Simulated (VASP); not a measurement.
# Li (Pm-3m) in VASP: a series of runs

Li is run at these levels: r2SCAN; tasks: relaxation of cell and atoms, single point.

Everything below comes from runs of VASP 6.6.1. Logs are shortened: lines on timing, memory, paths and dates and some standing lists are left out, and cuts for length are marked.

**1. The cell of the first run**

It takes space group Pm-3m (No. 221, cubic). Conventional cell: a = 2.858 Å, b = 2.858 Å, c = 2.858 Å, α = 90.00°, β = 90.00°, γ = 90.00°. Within 3.8 Å of Li (site symmetry m-3m) lie 6 Li at 2.86 Å.

This isn't the form of Li at room conditions, which is bcc.

**2. Relaxation of cell and atoms, r2SCAN**

File POSCAR:

```
Li
1.0
    2.8577117226      0.0000000000      0.0000000000
    0.0000000000      2.8577117226      0.0000000000
    0.0000000000      0.0000000000      2.8577117226
Li
1
Direct
    0.0000000000      0.0000000000      0.0000000000
```

File INCAR.step1:

```
SYSTEM = Li
PREC     = Accurate       ! precision mode
ENCUT    = 600            ! plane-wave cutoff, eV
ISMEAR   = -1             ! smearing method
SIGMA    = 0.1            ! smearing width, eV
LREAL    = .FALSE.        ! projectors in reciprocal space
LASPH    = .TRUE.         ! aspherical terms in the spheres
NELM     = 80             ! most SCF steps
GGA      = PE             ! functional
ALGO     = Normal         ! electronic algorithm
EDIFF    = 1E-4           ! SCF threshold, eV
LWAVE    = .TRUE.         ! write WAVECAR
LCHARG   = .FALSE.        ! write CHGCAR
```

File INCAR.step2:

```
SYSTEM = Li
PREC     = Accurate       ! precision mode
ENCUT    = 600            ! plane-wave cutoff, eV
EDIFF    = 1E-7           ! SCF threshold, eV
ISMEAR   = -1             ! smearing method
SIGMA    = 0.1            ! smearing width, eV
LREAL    = .FALSE.        ! projectors in reciprocal space
LASPH    = .TRUE.         ! aspherical terms in the spheres
NELM     = 80             ! most SCF steps
ALGO     = Normal         ! electronic algorithm
ISIF     = 3              ! what is computed and relaxed
LWAVE    = .FALSE.        ! write WAVECAR
LCHARG   = .FALSE.        ! write CHGCAR
METAGGA  = R2SCAN         ! meta-GGA
LMIXTAU  = .TRUE.       
IBRION   = 2              ! ionic algorithm
NSW      = 80             ! ionic steps
EDIFFG   = -0.01          ! ionic threshold
ISTART   = 1
```

File KPOINTS:

```
regular mesh
0
G
  11 11 11
  0 0 0
```

Potentials or basis: VASP PAW PBE potentials, release 64 (Li_sv).

On the command line:

```console
> cat potpaw_PBE.64/Li_sv/POTCAR > POTCAR
> cp INCAR.step1 INCAR
> mpirun -np 1 vasp_std > vasp.out
> cp INCAR.step2 INCAR
> mpirun -np 1 vasp_std > vasp.out
```

OUTCAR:

```text
SYSTEM = Li
   PREC = Accurate
   ENCUT = 600
   EDIFF = 1E-7
   ISMEAR = -1
   LREAL = .FALSE.
   LASPH = .TRUE.
   NELM = 80
   ISIF = 3
   METAGGA = R2SCAN
   IBRION = 2
   NSW = 80
   EDIFFG = -0.01
   ISTART = 1

 ion  position               nearest neighbor table
   1  0.000  0.000  0.000-

  LATTYP: Found a simple cubic cell.
 ALAT       =     2.8577117226

  Lattice vectors:

 A1 = (   2.8577117226,   0.0000000000,   0.0000000000)
 A2 = (   0.0000000000,   2.8577117226,   0.0000000000)
 A3 = (   0.0000000000,   0.0000000000,   2.8577117226)

Analysis of symmetry for initial positions (statically):
=====================================================================
 Subroutine PRICEL returns:
 Original cell was already a primitive cell.

 Routine SETGRP: Setting up the symmetry group for a
 simple cubic supercell.

 Subroutine GETGRP returns: Found 48 space group operations
 (whereof 48 operations were pure point group operations)
 out of a pool of 48 trial point group operations.

The static configuration has the point symmetry O_h .

Analysis of symmetry for dynamics (positions and initial velocities):
=====================================================================
 Subroutine PRICEL returns:
 Original cell was already a primitive cell.

 Routine SETGRP: Setting up the symmetry group for a
 simple cubic supercell.

 Subroutine GETGRP returns: Found 48 space group operations
 (whereof 48 operations were pure point group operations)
 out of a pool of 48 trial point group operations.

The dynamic configuration has the point symmetry O_h .

 Subroutine INISYM returns: Found 48 space group operations
 (whereof 48 operations are pure point group operations),
 and found     1 'primitive' translations

----------------------------------------------------------------------------------------

                                     Primitive cell

  volume of cell :      23.3375

  direct lattice vectors                    reciprocal lattice vectors
     2.857711723  0.000000000  0.000000000     0.349930328  0.000000000  0.000000000
     0.000000000  2.857711723  0.000000000     0.000000000  0.349930328  0.000000000
[... 89 lines left out ...]
   ISIF   =      3    stress and relaxation
   ISYM   =      2    0-nonsym 1-usesym 2-fastsym
   POTIM  = 0.5000    time-step for ionic-motion
   TEBEG  =    0.0;   TEEND  =   0.0 temperature during run
   PSTRESS=    0.0 pullay stress
   NELECT =       3.0000    total number of electrons
   NUPDOWN=      -1.0000    fix difference up-down
   EMIN   =  10.00;   EMAX   =-10.00  energy-range for DOS
   EFERMI =   0.00;   METHOD = LEGACY
   ISMEAR =    -1;   SIGMA  =   0.10  broadening in eV -4-tet -1-fermi 0-gaus
   EFERMI_NEDOS =   21; number of points for ismear=-14 and -15
   IALGO  =     38    algorithm
   IMIX   =      4    mixing-type and parameters
     AMIX     =   0.40;   BMIX     =  1.00
     AMIX_MAG =   1.60;   BMIX_MAG =  1.00
  volume/ion in A,a.u.               =      23.34       157.49
  Fermi-wavevector in a.u.,A,eV,Ry     =   0.826222  1.561333  9.287922  0.682643
  Thomas-Fermi vector in A             =   1.938217
   LORBIT       =      0    0 simple, 1 ext, 2 COOP (PROOUT), +10 PAW based schemes
   METAGGA = R2SCAN    functional components
   LHFCALC =     F    Hartree Fock is set to
   AEXX    =    0.0000 exact exchange contribution
   IVDW    =     0    specifies the selected vdW correction
   LEPSILON=     F    determine dielectric tensor
   LRPA    =     F    only Hartree local field effects (RPA)
 conjugate gradient relaxation of ions
 non-spin polarized calculation
  energy-cutoff  :      600.00
  volume of cell :       23.34
 maximum number of plane-waves:       800
 NGX is ok and might be reduce to    24

--------------------------------------- Ionic step        1  -------------------------------------------

 number of electron       2.9999990 magnetization

 Free energy of the ion-electron system (eV)
  ---------------------------------------------------
  ext. energy  EPLUGINS =         0.00000000
  ---------------------------------------------------
  free energy    TOTEN  =        -2.26401130 eV

  energy without entropy =       -2.25057512  energy(sigma->0) =       -2.25729321

------------------------ aborting loop because EDIFF is reached ----------------------------------------

  FORCE on cell =-STRESS in cart. coord.  units (eV):
  Direction    XX          YY          ZZ          XY          YZ          ZX
  --------------------------------------------------------------------------------------
  -------------------------------------------------------------------------------------
  Total       -0.1799358     -0.1799358     -0.1799358     -0.0000000     -0.0000000      0.0000000
  in kB      -12.3530158    -12.3530158    -12.3530158     -0.0000000     -0.0000000      0.0000000
  external PRESSURE =     -12.3530158 kB  Pullay stress =       0.0000000 kB
[... 197 lines left out ...]
--------------------------------------- Ionic step        7  -------------------------------------------

 number of electron       2.9999999 magnetization

 Free energy of the ion-electron system (eV)
  ---------------------------------------------------
  ext. energy  EPLUGINS =         0.00000000
  ---------------------------------------------------
  free energy    TOTEN  =        -2.27421935 eV

  energy without entropy =       -2.26202307  energy(sigma->0) =       -2.26812121

 E-fermi :   0.5650     XC(G=0):  -7.4340

 val. band max:        0.5108322915   @ k =   0.4545   0.1818   0.0909
 cond. band min:       0.5787491996   @ k =   0.2727   0.2727   0.2727
 fundamental gap:      0.0679169081
 Fermi energy:         0.5650204521

 k-point     1 :       0.0000    0.0000    0.0000
  band No.  band energies     occupation
      1     -47.7511      2.00000
      2      -3.1804      2.00000
      3      13.8343      0.00000
      4      13.8343      0.00000
      5      13.8343      0.00000
[... 177 lines left out ...]
 k-point    24 :       0.2727    0.0909    0.0909
  band No.  band energies     occupation
      1     -47.7351      2.00000
      2      -1.7143      2.00000
      3       6.6631      0.00000
      4      12.6489      0.00000
      5      14.7969      0.00000

 [... further k-points ...]

------------------------ aborting loop because EDIFF is reached ----------------------------------------

  FORCE on cell =-STRESS in cart. coord.  units (eV):
  Direction    XX          YY          ZZ          XY          YZ          ZX
  --------------------------------------------------------------------------------------
  -------------------------------------------------------------------------------------
  Total        0.0039100      0.0039100      0.0039100     -0.0000000     -0.0000000      0.0000000
  in kB        0.3088926      0.3088926      0.3088926     -0.0000000     -0.0000000      0.0000000
  external PRESSURE =       0.3088926 kB  Pullay stress =       0.0000000 kB
[... 16 lines left out ...]
  FREE ENERGIE OF THE ION-ELECTRON SYSTEM (eV)
  ---------------------------------------------------
  free  energy   TOTEN  =        -2.2742193456 eV

  energy  without entropy=       -2.2620230679  energy(sigma->0) =       -2.26812121

 reached required accuracy - stopping structural energy minimisation
```

OUTCAR.step1:

```text
SYSTEM = Li
   PREC = Accurate
   ENCUT = 600
   ISMEAR = -1
   LREAL = .FALSE.
   LASPH = .TRUE.
[... 409 lines left out ...]
 -----------------------------------------------------------------------------------
      0.00000      0.00000      0.00000         0.000000      0.000000      0.000000
 -----------------------------------------------------------------------------------
    total drift:                                0.000000     -0.000000      0.000000

  FREE ENERGIE OF THE ION-ELECTRON SYSTEM (eV)
  ---------------------------------------------------
  free  energy   TOTEN  =        -1.7793353279 eV

  energy  without entropy=       -1.7647761088  energy(sigma->0) =       -1.77205572
```

Wall time 4 min (1 thread of Intel Xeon (Emerald Rapids), shared host); peak memory 0.13 GiB.

Results:

- Free energy: -2.2742 eV
- Relaxed volume: 20.28 Å³/atom
- Relaxed cell: a = 2.727 Å, b = 2.727 Å, c = 2.727 Å, α = 90.00°, β = 90.00°, γ = 90.00°
- Space group after relaxing (to 0.1 Å): Pm-3m (No. 221)
- Energy gained by relaxing: 10.2 meV/atom
- Ionic steps: 7
- Pressure after relaxing: 0.0 GPa
- Band gap on the k mesh: zero (an odd number of electrons rules out a gap without spin polarisation)

The path:
```
step  energy change (eV)  largest force (eV/Å)  pressure (GPa)  volume (Å³)
   1              0.0000                0.0000           -1.24        23.34
   2             -0.0038                0.0000           -0.88        22.74
   3             -0.0095                0.0000           -0.36        21.39
   4             -0.0041                0.0000            1.02        18.87
   5             -0.0106                0.0000           -0.19        20.66
   6             -0.0097                0.0000            0.12        20.05
   7             -0.0102                0.0000            0.03        20.28
```

Final structure:
```
Li
1.0
     2.72705    0.00000    0.00000
     0.00000    2.72705    0.00000
     0.00000    0.00000    2.72705
Li
1
Cartesian
  0.0000 0.0000 0.0000
```

Caveat: the cutoff is under 1.25 times the usual one of these potentials, so pressure, stress and relaxed cells hold a basis-set (Pulay) error; the PAW data sets were made with another functional, which shifts forces and pressure a little.

**3. Single point, r2SCAN, non-collinear spin, zero start, spin-orbit coupling**

This run uses another cell than the first one, of 21.14 Å³/atom.

File POSCAR:

```
Li
1.0
    2.7650074406      0.0000000000      0.0000000000
    0.0000000000      2.7650074406      0.0000000000
    0.0000000000      0.0000000000      2.7650074406
Li
1
Direct
    0.0000000000      0.0000000000      0.0000000000
```

File INCAR.step1:

```
SYSTEM = Li
  PREC = Accurate
  ENCUT = 520
  ISMEAR = -1
  SIGMA = 0.1
  LREAL = .False.
  LASPH = .True.
  NELM = 150
  MAGMOM = 0 0 0
  LSORBIT = .True.
  GGA_COMPAT = .False.
  NBANDS = 14
  GGA = PE
  ALGO = Normal
  EDIFF = 1E-4
  LWAVE = .True.
  LCHARG = .False.
```

File INCAR.step2:

```
SYSTEM = Li
  PREC = Accurate
  ENCUT = 520
  EDIFF = 1E-6
  ISMEAR = -1
  SIGMA = 0.1
  LREAL = .False.
  LASPH = .True.
  NELM = 150
  ALGO = Normal
  ISIF = 2
  LWAVE = .False.
  LCHARG = .False.
  MAGMOM = 0 0 0
  LORBIT = 11
  LSORBIT = .True.
  GGA_COMPAT = .False.
  LORBMOM = .True.
  METAGGA = R2SCAN
  LMIXTAU = .True.
  NBANDS = 14
  ISTART = 1
```

File KPOINTS:

```
regular mesh
0
Gamma
  11 11 11
  0 0 0
```

Potentials or basis: VASP PAW PBE potentials, release 64 (Li_sv).

On the command line:

```console
> cat potpaw_PBE.64/Li_sv/POTCAR > POTCAR
> cp INCAR.step1 INCAR
> mpirun -np 1 vasp_ncl > vasp.out
> cp INCAR.step2 INCAR
> mpirun -np 1 vasp_ncl > vasp.out
```

OUTCAR:

```text
SYSTEM = Li
   PREC = Accurate
   ENCUT = 520
   EDIFF = 1E-6
   ISMEAR = -1
   LREAL = .False.
   LASPH = .True.
   NELM = 150
   ISIF = 2
   LORBIT = 11
   LSORBIT = .True.
   METAGGA = R2SCAN
   ISTART = 1

 ion  position               nearest neighbor table
   1  0.000  0.000  0.000-

  LATTYP: Found a simple cubic cell.
 ALAT       =     2.7650074406

  Lattice vectors:

 A1 = (   2.7650074406,   0.0000000000,   0.0000000000)
 A2 = (   0.0000000000,   2.7650074406,   0.0000000000)
 A3 = (   0.0000000000,   0.0000000000,   2.7650074406)

Analysis of symmetry for initial positions (statically):
=====================================================================
 Subroutine PRICEL returns:
 Original cell was already a primitive cell.

 Routine SETGRP: Setting up the symmetry group for a
 simple cubic supercell.

 Subroutine GETGRP returns: Found 48 space group operations
 (whereof 48 operations were pure point group operations)
 out of a pool of 48 trial point group operations.

The static configuration has the point symmetry O_h .

Analysis of symmetry for dynamics (positions and initial velocities):
=====================================================================
 Subroutine PRICEL returns:
 Original cell was already a primitive cell.

 Routine SETGRP: Setting up the symmetry group for a
 simple cubic supercell.

 Subroutine GETGRP returns: Found 48 space group operations
 (whereof 48 operations were pure point group operations)
 out of a pool of 48 trial point group operations.

The dynamic configuration has the point symmetry O_h .

Analysis of structural, dynamic, and magnetic symmetry:
=====================================================================
 Subroutine PRICEL returns:
 Original cell was already a primitive cell.

 Routine SETGRP: Setting up the symmetry group for a
[... 579 lines left out ...]
  -------------------------------------------------------------------------------------
  Total       -0.0511403     -0.0511403     -0.0511403      0.0000000      0.0000000     -0.0000000
  in kB       -3.8760100     -3.8760100     -3.8760100      0.0000000      0.0000000     -0.0000000
  external PRESSURE =      -3.8760100 kB  Pullay stress =       0.0000000 kB

 VOLUME and BASIS-vectors are now :
 -----------------------------------------------------------------------------
  energy-cutoff  :      520.00
  volume of cell :       21.14
      direct lattice vectors                 reciprocal lattice vectors
     2.765007441  0.000000000  0.000000000     0.361662680  0.000000000  0.000000000
     0.000000000  2.765007441  0.000000000     0.000000000  0.361662680  0.000000000
     0.000000000  0.000000000  2.765007441     0.000000000  0.000000000  0.361662680

 POSITION                                       TOTAL-FORCE (eV/Angst)
 -----------------------------------------------------------------------------------
      0.00000      0.00000      0.00000         0.000000      0.000000      0.000000
 -----------------------------------------------------------------------------------
    total drift:                                0.000000     -0.000000      0.000000

  FREE ENERGIE OF THE ION-ELECTRON SYSTEM (eV)
  ---------------------------------------------------
  free  energy   TOTEN  =        -2.2701549928 eV

  energy  without entropy=       -2.2576195891  energy(sigma->0) =       -2.26388729

 orbital moment (x)

 # of ion     p       tot
 --------------------------------
  1         0.000   0.000
 --------------------------------
            0.000   0.000

 orbital moment (y)

 # of ion     p       tot
 --------------------------------
  1         0.000   0.000
 --------------------------------
            0.000   0.000

 orbital moment (z)

 # of ion     p       tot
 --------------------------------
  1         0.000   0.000
 --------------------------------
            0.000   0.000

 Spin-Orbit-Coupling matrix elements

 Ion:    1  E_soc:     -0.0000000
 l=   1
     0.0000000    -0.0000000    -0.0000000
    -0.0000000     0.0000000    -0.0000000
    -0.0000000    -0.0000000     0.0000000
 l=   2
     0.0000000     0.0000000     0.0000000     0.0000000     0.0000000
     0.0000000     0.0000000     0.0000000     0.0000000     0.0000000
     0.0000000     0.0000000     0.0000000     0.0000000     0.0000000
     0.0000000     0.0000000     0.0000000     0.0000000     0.0000000
     0.0000000     0.0000000     0.0000000     0.0000000     0.0000000
 l=   3
     0.0000000     0.0000000     0.0000000     0.0000000     0.0000000     0.0000000     0.0000000
     0.0000000     0.0000000     0.0000000     0.0000000     0.0000000     0.0000000     0.0000000
     0.0000000     0.0000000     0.0000000     0.0000000     0.0000000     0.0000000     0.0000000
     0.0000000     0.0000000     0.0000000     0.0000000     0.0000000     0.0000000     0.0000000
     0.0000000     0.0000000     0.0000000     0.0000000     0.0000000     0.0000000     0.0000000
     0.0000000     0.0000000     0.0000000     0.0000000     0.0000000     0.0000000     0.0000000
     0.0000000     0.0000000     0.0000000     0.0000000     0.0000000     0.0000000     0.0000000

 total charge

# of ion       s       p       d       tot
------------------------------------------
    1        2.026   0.015   0.000   2.041

 magnetization (x)

# of ion       s       p       d       tot
------------------------------------------
    1        0.000   0.000   0.000   0.000

 magnetization (y)

# of ion       s       p       d       tot
------------------------------------------
    1        0.000  -0.000   0.000  -0.000

 magnetization (z)

# of ion       s       p       d       tot
------------------------------------------
    1        0.000  -0.000   0.000  -0.000
```

OSZICAR.step1:

```text
N       E                     dE             d eps       ncg     rms          rms(c)
DAV:   1     0.956077201036E+01    0.95608E+01   -0.10513E+03  1568   0.387E+02
DAV:   2    -0.757139587010E+00   -0.10318E+02   -0.98497E+01  2148   0.964E+01
DAV:   3    -0.176859389433E+01   -0.10115E+01   -0.99770E+00  2548   0.197E+01
DAV:   4    -0.179433949453E+01   -0.25746E-01   -0.25722E-01  1910   0.293E+00
DAV:   5    -0.179453390535E+01   -0.19441E-03   -0.19441E-03  2142   0.290E-01    0.301E-01
DAV:   6    -0.179269098373E+01    0.18429E-02   -0.43814E-04  2424   0.105E-01    0.172E-01
DAV:   7    -0.179161790565E+01    0.10731E-02   -0.98119E-04  2494   0.146E-01    0.383E-02
DAV:   8    -0.179161471343E+01    0.31922E-05   -0.38120E-05  1766   0.569E-02
   1 F= -.17916147E+01 E0= -.17848213E+01  d E =-.135868E-01  mag=    -0.0000    -0.0000     0.0000
```

It took 3.9 min on 1 thread of Intel Xeon 6975P-C (Granite Rapids), shared host; peak memory 0.21 GiB.

Results:

| Quantity | Value |
| --- | --- |
| Free energy | -2.2702 eV |
| Net moment | 0.00 μB per cell |
| Valence electrons inside the program's atomic spheres | Li 2.04 |

Moments on the atoms (μB; x, y, z):
```
Li  0.00 0.00 0.00
```

Caveat: the cutoff is under 1.25 times the usual one of these potentials, so pressure, stress and relaxed cells hold a basis-set (Pulay) error; the PAW data sets were made with another functional, which shifts forces and pressure a little.

(Continued in part 2 of 2.)

The gap in the log of VASP goes by the Fermi energy; the results here count the filled bands.